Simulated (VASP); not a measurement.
Wanted: the native input for a VASP 6.6.1 run.

* Task: relaxation of cell and atoms
* Functional: LDA
* Potentials or basis: VASP PAW LDA potentials, release 64 (Ge_d, Br)
* Cutoff: 500 eV
* k mesh: 5 × 5 × 3
* Occupations: fermi-dirac, width 0.02 eV
* Spin: no spin polarisation
* Dipole correction: no
* Further INCAR settings: ALGO = Normal; EDIFF = 1e-07; IBRION = 2; EDIFFG = -0.02; NSW = 60; ISIF = 3

The structure of GeBr2 lies in POSCAR:

```
GeBr2
1.0
    3.8600000000      0.0000000000      0.0000000000
   -1.9300000000      3.3428580586      0.0000000000
    0.0000000000      0.0000000000      6.1760000000
Ge Br
1 2
Direct
    0.0000000000      0.0000000000      0.0000000000
    0.3333333333      0.6666666667      0.2500000000
    0.6666666667      0.3333333333      0.7500000000
```

These files were run (other wordings do the same):

INCAR

```
SYSTEM = GeBr2
  PREC = Accurate
  ENCUT = 500
  EDIFF = 1E-7
  ISMEAR = -1
  SIGMA = 0.02
  LREAL = .FALSE.
  LASPH = .TRUE.
  NELM = 120
  ALGO = Normal
  ISIF = 3
  LWAVE = .FALSE.
  LCHARG = .FALSE.
  GGA = CA
  IBRION = 2
  NSW = 60
  EDIFFG = -0.02
  GGA_COMPAT = .FALSE.
  NELMIN = 4
```

KPOINTS

```
regular mesh
0
G
  5 5 3
  0 0 0
```

Potentials or basis: VASP PAW LDA potentials, release 64 (Ge_d, Br).

Launch:

```bash
$ cat potpaw_LDA.64/Ge_d/POTCAR potpaw_LDA.64/Br/POTCAR > POTCAR
$ mpirun -np 1 vasp_std > vasp.out
```

Results of the run:

```
Relaxed volume                        : 27.07 Å³/atom
Relaxed cell                          : a = 3.923 Å, b = 3.923 Å, c = 6.091 Å, α = 90.00°, β = 90.00°, γ = 120.00°
Space group after relaxing (to 0.1 Å) : P-3m1 (No. 164)
Energy gained by relaxing             : 17.6 meV/atom
Ionic steps                           : 12
Pressure after relaxing               : 0.0 GPa
Largest force after relaxing          : 0.005 eV/Å
Band gap on the k mesh                : 2.04 eV (least direct gap 2.15 eV)
```

Run time: 3.5 min on 1 thread of Intel Xeon 8259CL, with other jobs on the host, peak memory 0.17 GiB.
